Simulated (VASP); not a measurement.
Wanted: the native input for a VASP 6.6.1 run.

* Task: single point
* Functional: PBE
* Potentials or basis: VASP PAW PBE potentials, release 64 (Al, C)
* Cutoff: 600 eV
* k mesh: 6 × 6 × 6
* Occupations: gaussian, width 0.1 eV
* Spin: collinear spin
* Starting moments: [0.0, 1.0] μB
* Dipole correction: no
* Further INCAR settings: ALGO = Normal; EDIFF = 1e-06; NBANDS = 14

The structure of AlC lies in POSCAR:

```
AlC
1.0
    0.0000000000      2.4200621300      2.4200621300
    2.4200621300      0.0000000000      2.4200621300
    2.4200621300      2.4200621300      0.0000000000
Al C
1 1
Direct
    0.0000000000      0.0000000000      0.0000000000
    0.5000000000      0.5000000000      0.5000000000
```

The cell was generated, and may not be a known phase.

The input as run:

INCAR

```
SYSTEM = AlC
ALGO = Normal
EDIFF = 1E-6
ENCUT = 600
GGA = PE
GGA_COMPAT = .False.
ISIF = 2
ISMEAR = 0
ISPIN = 2
LASPH = .True.
LCHARG = .False.
LORBIT = 11
LREAL = .False.
LWAVE = .False.
MAGMOM = 0 1
NBANDS = 14
NELM = 200
PREC = Accurate
SIGMA = 0.1
```

KPOINTS

```
k-points
0
Gamma
  6 6 6
  0 0 0
```

Potentials or basis: VASP PAW PBE potentials, release 64 (Al, C).

The run is started by

```sh
$ cat potpaw_PBE.64/Al/POTCAR potpaw_PBE.64/C/POTCAR > POTCAR
$ mpirun -np 1 vasp_std > vasp.out
```

It gave:

| Quantity | Value |
| --- | --- |
| Pressure | -32.5 GPa |
| Net moment | -0.12 μB per cell |
| Site moments | Al -0.00; C -0.06 μB |
| Valence electrons inside the program's atomic spheres | Al 0.61; C 2.17 |

Caveat: the k points lie up to 0.37 Å⁻¹ apart; a moment this small can come from the mesh or the smearing.

Run time: 20 s on 1 thread of Intel Xeon 8481C, on a shared host, peak memory 0.16 GiB.
